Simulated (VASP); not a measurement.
# Ta5Si (P-6m2) in VASP: further runs

Runs on Ta5Si. Level: PBE. Tasks: single point.

All numbers are computed with VASP 6.6.1; they aren't measurements. Logs are shortened: lines on timing, memory, paths and dates and some standing lists are left out, and cuts for length are marked.

**1. The cell of the first run**

The structure is hexagonal, space group P-6m2 (No. 187). Conventional cell: a = 5.424 Å, b = 5.424 Å, c = 4.866 Å, α = 90.00°, β = 90.00°, γ = 120.00°. Within 3.8 Å of Ta (site symmetry -6m2) lie 9 Ta at 2.89 to 3.13 Å. Ta (site symmetry -6m2) has 2 Si at 2.43 Å and 3 Ta at 3.13 Å within 3.2 Å. Ta (site symmetry mm2) has 6 Ta at 2.69 to 2.89 Å and 2 Si at 2.71 Å within 3.5 Å. Si (site symmetry -6m2) has 8 Ta at 2.43 to 2.71 Å within 3.2 Å.

The cell was generated, and may not be a known phase.

**2. Single point, PBE**

File INCAR:

```
ALGO = Normal
EDIFF = 1E-6
ENCUT = 500
GGA = PE
GGA_COMPAT = False
ISIF = 2
ISMEAR = 0
LASPH = True
LCHARG = True
LELF = True
LREAL = False
LVHAR = True
LWAVE = False
NBANDS = 38
NELM = 120
PREC = Accurate
SIGMA = 0.2
```

File KPOINTS:

```
k-points
0
Gamma
  4 4 3
```

File POSCAR:

```
Ta5Si
1.0
    5.4239453059     -0.0000000034      0.0000000000
   -2.7119726500      4.6972744253      0.0000000000
    0.0000000000      0.0000000000      4.8662995645
Ta Si
5 1
Direct
    0.6666666667      0.3333333333      0.0000000000
    0.0000000000      0.0000000000      0.0000000000
    0.5013200627      0.4986799373      0.5000000000
    0.5013200627      0.0026401254      0.5000000000
    0.9973598746      0.4986799373      0.5000000000
    0.0000000000      0.0000000000      0.5000000000
```

Potentials or basis: VASP PAW PBE potentials, release 64 (Ta_pv, Si).

On the command line:

```console
cat potpaw_PBE.64/Ta_pv/POTCAR potpaw_PBE.64/Si/POTCAR > POTCAR
mpirun -np 1 vasp_std > vasp.out
```

OUTCAR:

```text
EDIFF = 1E-6
   ENCUT = 500
   GGA = PE
   ISIF = 2
   ISMEAR = 0
   LASPH = True
   LREAL = False
   NELM = 120
   PREC = Accurate

 ion  position               nearest neighbor table
   1  0.667  0.333  0.000-   4 2.89   4 2.89   5 2.89   5 2.89   3 2.89   3 2.89   2 3.13   2 3.13
                             2 3.13
   2  0.000  0.000  0.000-   6 2.43   6 2.43   1 3.13   1 3.13   1 3.13
   3  0.501  0.499  0.500-   4 2.69   5 2.69   6 2.71   6 2.71   4 2.73   5 2.73   1 2.89   1 2.89

   4  0.501  0.003  0.500-   3 2.69   5 2.69   6 2.71   6 2.71   3 2.73   5 2.73   1 2.89   1 2.89

   5  0.997  0.499  0.500-   4 2.69   3 2.69   6 2.71   6 2.71   4 2.73   3 2.73   1 2.89   1 2.89

   6  0.000  0.000  0.500-   2 2.43   2 2.43   5 2.71   5 2.71   3 2.71   3 2.71   4 2.71   4 2.71

  LATTYP: Found a hexagonal cell.
 ALAT       =     5.4239453059
 C/A-ratio  =     0.8971881702

  Lattice vectors:

 A1 = (   5.4239453059,  -0.0000000034,   0.0000000000)
 A2 = (  -2.7119726500,   4.6972744253,   0.0000000000)
 A3 = (   0.0000000000,   0.0000000000,   4.8662995645)

Analysis of symmetry for initial positions (statically):
=====================================================================
 Subroutine PRICEL returns:
 Original cell was already a primitive cell.

 Routine SETGRP: Setting up the symmetry group for a
 hexagonal supercell.

 Subroutine GETGRP returns: Found 12 space group operations
 (whereof 12 operations were pure point group operations)
 out of a pool of 24 trial point group operations.

The static configuration has the point symmetry D_3h.

Analysis of symmetry for dynamics (positions and initial velocities):
=====================================================================
 Subroutine PRICEL returns:
 Original cell was already a primitive cell.

 Routine SETGRP: Setting up the symmetry group for a
 hexagonal supercell.

 Subroutine GETGRP returns: Found 12 space group operations
 (whereof 12 operations were pure point group operations)
 out of a pool of 24 trial point group operations.

The dynamic configuration has the point symmetry D_3h.

 Subroutine INISYM returns: Found 12 space group operations
 (whereof 12 operations are pure point group operations),
 and found     1 'primitive' translations

----------------------------------------------------------------------------------------

                                     Primitive cell

  volume of cell :     123.9824

  direct lattice vectors                    reciprocal lattice vectors
     5.423945306 -0.000000003  0.000000000     0.184367641  0.106444707  0.000000000
    -2.711972650  4.697274425  0.000000000     0.000000000  0.212889414  0.000000000
     0.000000000  0.000000000  4.866299565     0.000000000  0.000000000  0.205494953

  length of vectors
     5.423945306  5.423945306  4.866299565     0.212889414  0.212889414  0.205494953

  position of ions in fractional coordinates (direct lattice)
     0.666666667  0.333333333  0.000000000
     0.000000000  0.000000000  0.000000000
     0.501320063  0.498679937  0.500000000
     0.501320063  0.002640125  0.500000000
     0.997359875  0.498679937  0.500000000
     0.000000000  0.000000000  0.500000000

  ion indices of the primitive-cell ions
   primitive index   ion index
                 1           1
                 2           2
                 3           3
                 4           4
                 5           5
                 6           6

----------------------------------------------------------------------------------------

 KPOINTS: k-points

Automatic generation of k-mesh.
 Grid dimensions read from file:
 generate k-points for:    4    4    3

 Generating k-lattice:

  Cartesian coordinates                     Fractional coordinates (reciprocal lattice)
     0.046091910  0.026611177  0.000000000     0.250000000  0.000000000  0.000000000
     0.000000000  0.053222354  0.000000000    -0.000000000  0.250000000  0.000000000
     0.000000000  0.000000000  0.068498318     0.000000000  0.000000000  0.333333333

  Length of vectors
     0.053222354  0.053222354  0.068498318

  Shift w.r.t. Gamma in fractional coordinates (k-lattice)
     0.000000000  0.000000000  0.000000000

 Subroutine IBZKPT returns following result:
 ===========================================

 Found      8 irreducible k-points:

 Following reciprocal coordinates:
            Coordinates               Weight
  0.000000  0.000000  0.000000      1.000000
  0.250000  0.000000  0.000000      6.000000
  0.500000  0.000000  0.000000      3.000000
  0.250000  0.250000  0.000000      6.000000
  0.000000  0.000000  0.333333      2.000000
  0.250000  0.000000  0.333333     12.000000
  0.500000  0.000000  0.333333      6.000000
  0.250000  0.250000  0.333333     12.000000
   k-points           NKPTS =      8   k-points in BZ     NKDIM =      8   number of bands    NBANDS=     38
   number of dos      NEDOS =    301   number of ions     NIONS =      6
   total plane-waves  NPLWV =  57600
   dimension x,y,z NGX =    40 NGY =   40 NGZ =   36
   dimension x,y,z NGXF=    80 NGYF=   80 NGZF=   72
   ions per type =               5   1
   NGX,Y,Z   is equivalent  to a cutoff of  12.26, 12.26, 12.30 a.u.
   NGXF,Y,Z  is equivalent  to a cutoff of  24.52, 24.52, 24.60 a.u.
 SYSTEM =  unknown system
   PREC   = accura    normal or accurate (medium, high low for compatibility)
   ISTART =      0    job   : 0-new  1-cont  2-samecut
   ICHARG =      2    charge: 1-file 2-atom 10-const
   ISPIN  =      1    spin polarized calculation?
   LNONCOLLINEAR =      F non collinear calculations
   LSORBIT =      F    spin-orbit coupling
   LASPH  =      T    aspherical Exc in radial PAW
   ENCUT  =  500.0 eV  36.75 Ry    6.06 a.u.   9.89  9.89  8.87*2*pi/ulx,y,z
   NELM   =    120;   NELMIN=  2; NELMDL= -5     # of ELM steps
   EDIFF  = 0.1E-05   stopping-criterion for ELM
   LREAL  =      F    real-space projection
[... 7 lines left out ...]
   TEBEG  =    0.0;   TEEND  =   0.0 temperature during run
   PSTRESS=    0.0 pullay stress
   NELECT =      59.0000    total number of electrons
   NUPDOWN=      -1.0000    fix difference up-down
   EMIN   =  10.00;   EMAX   =-10.00  energy-range for DOS
   EFERMI =   0.00;   METHOD = LEGACY
   ISMEAR =     0;   SIGMA  =   0.20  broadening in eV -4-tet -1-fermi 0-gaus
   EFERMI_NEDOS =   21; number of points for ismear=-14 and -15
   IALGO  =     38    algorithm
   IMIX   =      4    mixing-type and parameters
     AMIX     =   0.40;   BMIX     =  1.00
     AMIX_MAG =   1.60;   BMIX_MAG =  1.00
  volume/ion in A,a.u.               =      20.66       139.45
  Fermi-wavevector in a.u.,A,eV,Ry     =   1.278122  2.415299 22.226404  1.633595
  Thomas-Fermi vector in A             =   2.410682
   LORBIT       =      0    0 simple, 1 ext, 2 COOP (PROOUT), +10 PAW based schemes
   GGA     = PE    functional components
   LHFCALC =     F    Hartree Fock is set to
   AEXX    =    0.0000 exact exchange contribution
   IVDW    =     0    specifies the selected vdW correction
   LEPSILON=     F    determine dielectric tensor
   LRPA    =     F    only Hartree local field effects (RPA)
 non-spin polarized calculation
 Gauss-broadening in eV      SIGMA  =   0.20
  energy-cutoff  :      500.00
  volume of cell :      123.98
 maximum number of plane-waves:      3164
 NGX is ok and might be reduce to    40

 number of electron      59.0000007 magnetization

 Free energy of the ion-electron system (eV)
  ---------------------------------------------------
  ext. energy  EPLUGINS =         0.00000000
  ---------------------------------------------------
  free energy    TOTEN  =       -60.23067014 eV

  energy without entropy =      -60.12584477  energy(sigma->0) =      -60.17825745

 E-fermi :   4.6355     XC(G=0): -11.3614

 val. band max:        4.6015447023   @ k =   0.2500   0.2500   0.0000
 cond. band min:       4.6832465030   @ k =   0.0000   0.0000   0.3333
 fundamental gap:      0.0817018007
 Fermi energy:         4.6355145689

 k-point     1 :       0.0000    0.0000    0.0000
  band No.  band energies     occupation
      1     -30.3109      2.00000
      2     -29.9476      2.00000
      3     -29.9296      2.00000
      4     -29.9296      2.00000
      5     -29.8338      2.00000
      6     -29.7836      2.00000
[... 30 lines left out ...]
     37       7.6191      0.00000
     38       7.7032      0.00000

 k-point     2 :       0.2500    0.0000    0.0000
  band No.  band energies     occupation
      1     -30.1547      2.00000
      2     -29.9240      2.00000
      3     -29.9097      2.00000
      4     -29.8933      2.00000
      5     -29.8406      2.00000
      6     -29.7714      2.00000
[... 30 lines left out ...]
     37       7.5790      0.00000
     38       7.6456      0.00000

 k-point     3 :       0.5000    0.0000    0.0000
  band No.  band energies     occupation
      1     -30.0095      2.00000
      2     -29.9039      2.00000
      3     -29.8901      2.00000
      4     -29.8571      2.00000
      5     -29.8561      2.00000
      6     -29.6052      2.00000
[... 30 lines left out ...]
     37       7.4901      0.00000
     38       7.5056      0.00000

 k-point     4 :       0.2500    0.2500    0.0000
  band No.  band energies     occupation
      1     -29.9410      2.00000
      2     -29.8913      2.00000
      3     -29.8843      2.00000
      4     -29.8579      2.00000
      5     -29.8548      2.00000
      6     -29.7551      2.00000
[... 30 lines left out ...]
     37       7.2007      0.00000
     38       7.5049      0.00000

 k-point     5 :       0.0000    0.0000    0.3333
  band No.  band energies     occupation
      1     -30.3940      2.00000
      2     -29.9072      2.00000
      3     -29.9072      2.00000
      4     -29.8765      2.00000
      5     -29.8029      2.00000
      6     -29.8029      2.00000
[... 30 lines left out ...]
     37       7.9441      0.00000
     38       8.0232      0.00000

 k-point     6 :       0.2500    0.0000    0.3333
  band No.  band energies     occupation
      1     -30.2455      2.00000
      2     -29.9067      2.00000
      3     -29.8935      2.00000
      4     -29.8779      2.00000
      5     -29.7773      2.00000
      6     -29.6932      2.00000
[... 30 lines left out ...]
     37       7.4876      0.00000
     38       7.5797      0.00000

 k-point     7 :       0.5000    0.0000    0.3333
  band No.  band energies     occupation
      1     -30.0862      2.00000
      2     -29.9118      2.00000
      3     -29.8822      2.00000
      4     -29.8692      2.00000
      5     -29.7116      2.00000
      6     -29.6544      2.00000
[... 30 lines left out ...]
     37       7.1299      0.00000
     38       7.5697      0.00000

 k-point     8 :       0.2500    0.2500    0.3333
  band No.  band energies     occupation
      1     -30.0369      2.00000
      2     -29.9190      2.00000
      3     -29.8880      2.00000
      4     -29.8591      2.00000
      5     -29.7448      2.00000
      6     -29.6630      2.00000
[... 30 lines left out ...]
     37       7.3544      0.00000
     38       7.7145      0.00000

------------------------ aborting loop because EDIFF is reached ----------------------------------------

  FORCE on cell =-STRESS in cart. coord.  units (eV):
  Direction    XX          YY          ZZ          XY          YZ          ZX
  --------------------------------------------------------------------------------------
  -------------------------------------------------------------------------------------
  Total        0.2174940      0.2174940     -0.0715367      0.0000000     -0.0000000      0.0000000
  in kB        2.8105924      2.8105924     -0.9244417      0.0000000     -0.0000000      0.0000000
  external PRESSURE =       1.5655810 kB  Pullay stress =       0.0000000 kB

 VOLUME and BASIS-vectors are now :
 -----------------------------------------------------------------------------
  energy-cutoff  :      500.00
  volume of cell :      123.98
      direct lattice vectors                 reciprocal lattice vectors
     5.423945306 -0.000000003  0.000000000     0.184367641  0.106444707  0.000000000
    -2.711972650  4.697274425  0.000000000     0.000000000  0.212889414  0.000000000
     0.000000000  0.000000000  4.866299565     0.000000000  0.000000000  0.205494953

 POSITION                                       TOTAL-FORCE (eV/Angst)
 -----------------------------------------------------------------------------------
      2.71197      1.56576      0.00000        -0.000000     -0.000000      0.000000
      0.00000      0.00000      0.00000        -0.000000     -0.000000      0.000000
      1.36673      2.34244      2.43315        -0.029371      0.016957     -0.000000
      2.71197      0.01240      2.43315        -0.000000     -0.033915      0.000000
      4.05722      2.34244      2.43315         0.029371      0.016957     -0.000000
      0.00000      0.00000      2.43315        -0.000000     -0.000000      0.000000
 -----------------------------------------------------------------------------------
    total drift:                                0.000000     -0.000000     -0.000000

  FREE ENERGIE OF THE ION-ELECTRON SYSTEM (eV)
  ---------------------------------------------------
  free  energy   TOTEN  =       -60.2306701378 eV

  energy  without entropy=      -60.1258447700  energy(sigma->0) =      -60.17825745
```

It took 47 s on 1 thread of Intel Xeon 8481C, shared host; peak memory 0.23 GiB.

Results:

```yaml
Free_energy: -60.2307 eV
Pressure: 0.2 GPa
Largest_force: 0.034 eV/Å
Band_gap_on_the_k_mesh: zero (an odd number of electrons rules out a gap without spin polarisation)
```

Forces on the atoms (eV/Å):
```
Ta   0.000  0.000  0.000
Ta   0.000  0.000  0.000
Ta  -0.029  0.017  0.000
Ta   0.000 -0.034  0.000
Ta   0.029  0.017  0.000
Si   0.000  0.000  0.000
```

Caveat: the k points lie up to 0.43 Å⁻¹ apart, too coarse for converged energies and pressures of a metal; spin-orbit coupling is left out, which moves the levels of the heavy elements.

**3. Single point, PBE**

This run uses another cell than the first one, of 25.59 Å³/atom.

File INCAR:

```
SYSTEM = Ta5Si
PREC     = Accurate       ! precision mode
ENCUT    = 500            ! plane-wave cutoff, eV
EDIFF    = 1E-6           ! SCF threshold, eV
ISMEAR   = 0              ! smearing method
SIGMA    = 0.2            ! smearing width, eV
LREAL    = .False.        ! projectors in reciprocal space
LASPH    = .True.         ! aspherical terms in the spheres
NELM     = 120            ! most SCF steps
ALGO     = Normal         ! electronic algorithm
ISIF     = 2              ! what is computed and relaxed
LWAVE    = .False.        ! write WAVECAR
LCHARG   = .True.         ! write CHGCAR
GGA      = PE             ! functional
LELF     = .True.         ! ELF
LVHAR    = .True.       
NBANDS   = 38             ! bands
GGA_COMPAT= .False.
```

File KPOINTS:

```
Automatic mesh
0
Gamma
  5 5 2
  0 0 0
```

File POSCAR:

```
Ta5Si
1.0
    4.2878609239      0.0000000000      0.0000000000
   -2.1439304619      3.7133964879      0.0000000000
    0.0000000000      0.0000000000      9.6429834070
Ta Si
5 1
Direct
    0.3333333333      0.6666666667      0.7437360101
    0.3333333333      0.6666666667      0.2562639899
    0.3333333333      0.6666666667      0.0000000000
    0.6666666667      0.3333333333      0.0000000000
    0.6666666667      0.3333333333      0.5000000000
    0.3333333333      0.6666666667      0.5000000000
```

Potentials or basis: VASP PAW PBE potentials, release 64 (Ta_pv, Si).

On the command line:

```console
cat potpaw_PBE.64/Ta_pv/POTCAR potpaw_PBE.64/Si/POTCAR > POTCAR
mpirun -np 1 vasp_std > vasp.out
```

It took 65 s on 1 thread of Intel Xeon 8481C, shared host; peak memory 0.26 GiB.

It converged, with:

```yaml
Free_energy: -52.5927 eV
Pressure: 0.2 GPa
Largest_force: 0.033 eV/Å
Band_gap_on_the_k_mesh: zero (an odd number of electrons rules out a gap without spin polarisation)
```

Forces on the atoms (eV/Å):
```
Ta   0.000  0.000 -0.033
Ta   0.000  0.000  0.033
Ta   0.000  0.000  0.000
Ta   0.000  0.000  0.000
Ta   0.000  0.000  0.000
Si   0.000  0.000  0.000
```

Stress tensor (GPa, compression positive):
```
0.10 0.00 0.00
0.00 0.10 0.00
0.00 0.00 0.31
```

Levels at points of the mesh, in eV from the Fermi level:
| k point | band 28 | band 29 | band 30 | band 31 | band 32 | band 33 |
| --- | --- | --- | --- | --- | --- | --- |
| (0.00, 0.00, 0.00) | -0.04 | -0.04 | 0.68 | 0.68 | 1.20 | 1.69 |
| (0.00, 0.00, 0.50) | 0.26 | 0.26 | 0.28 | 0.28 | 0.50 | 0.77 |

Caveat: spin-orbit coupling is left out, which moves the levels of the heavy elements.

The gap in the log of VASP goes by the Fermi energy; the results here count the filled bands.